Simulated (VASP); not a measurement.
AgI: relaxation of cell and atoms with TPSS

The system is AgI.

```
I Ag
1.0
     4.59000    0.00000    0.00000
    -2.29500    3.97506    0.00000
     0.00000    0.00000    7.52000
I Ag
2 2
Cartesian
  0.0000 2.6500 3.7600
  2.2950 1.3250 0.0000
  0.0000 2.6500 0.9776
  2.2950 1.3250 4.7376
```

```
Program                : VASP 6.6.1
Task                   : relaxation of cell and atoms
Functional             : TPSS
Potentials or basis    : VASP PAW PBE potentials, release 64 (I, Ag)
Cutoff                 : 650 eV
k mesh                 : 7 × 7 × 4
Occupations            : gaussian, width 0.03 eV
Spin                   : no spin polarisation
Tolerance level        : standard
Purpose                : cell
Passes                 : 3
Further INCAR settings : ALGO = Normal; EDIFF = 1e-07
```

```
Relaxed volume                        : 36.45 Å³/atom
Relaxed cell                          : a = 4.695 Å, b = 4.695 Å, c = 7.636 Å, α = 90.00°, β = 90.00°, γ = 120.00°
Space group after relaxing (to 0.1 Å) : P6_3mc (No. 186)
Energy gained by relaxing             : 12.0 meV/atom
Ionic steps                           : 16
Pressure after relaxing               : 0.0 GPa
Band gap on the k mesh                : 1.63 eV
```

The path:
```
step  energy change (eV)  largest force (eV/Å)  pressure (GPa)  volume (Å³)
   1              0.0000                0.0861            1.79       137.21
   2             -0.0462                0.0292            0.15       144.96
   3             -0.0466                0.0247           -0.02       145.91
   4             -0.0466                0.0255            0.01       145.73
   5             -0.0467                0.0237            0.01       145.72
   6             -0.0471                0.0170            0.02       145.70
   7             -0.0476                0.0052            0.02       145.66
   8             -0.0476                0.0165            0.04       145.57
   9             -0.0478                0.0074            0.03       145.61
  10             -0.0477                0.0055           -0.07       146.20
  11             -0.0478                0.0018           -0.01       145.86
  12             -0.0478                0.0016           -0.01       145.87
  13             -0.0478                0.0017            0.01       145.72
  14             -0.0478                0.0001            0.00       145.80
  15             -0.0481                0.0001            0.00       145.80
  16             -0.0481                0.0001            0.00       145.80
```

Final structure:
```xyz
4
Lattice="4.6953 0.0000 0.0000 -2.3477 4.0663 0.0000 0.0000 0.0000 7.6362" Properties=species:S:1:pos:R:3 pbc="T T T"
I     0.0000    2.7109    3.8438
I     2.3477    1.3554    0.0257
Ag    0.0000    2.7109    0.9670
Ag    2.3477    1.3554    4.7852
```

Levels at points of the mesh, in eV from the valence-band top:
| k point | band 15 | band 16 | band 17 | band 18 | band 19 | band 20 | band 21 | band 22 |
| --- | --- | --- | --- | --- | --- | --- | --- | --- |
| (0.00, 0.00, 0.00) | -0.64 | -0.06 | 0.00 | 0.00 | 1.63 | 2.84 | 6.02 | 6.02 |
| (0.00, 0.00, 0.50) | -0.33 | -0.33 | -0.33 | -0.33 | 2.84 | 2.84 | 5.89 | 5.89 |

It took 11 min on 8 MPI ranks on Intel(R) Xeon(R) 6975P-C (Granite Rapids) (shared host), peak memory 0.44 GiB a rank.

Caveat: the PAW data sets were made with another functional, which shifts forces and pressure a little; spin-orbit coupling is left out, which moves the levels of the heavy elements. Zero-point motion and thermal expansion aren't in these numbers.
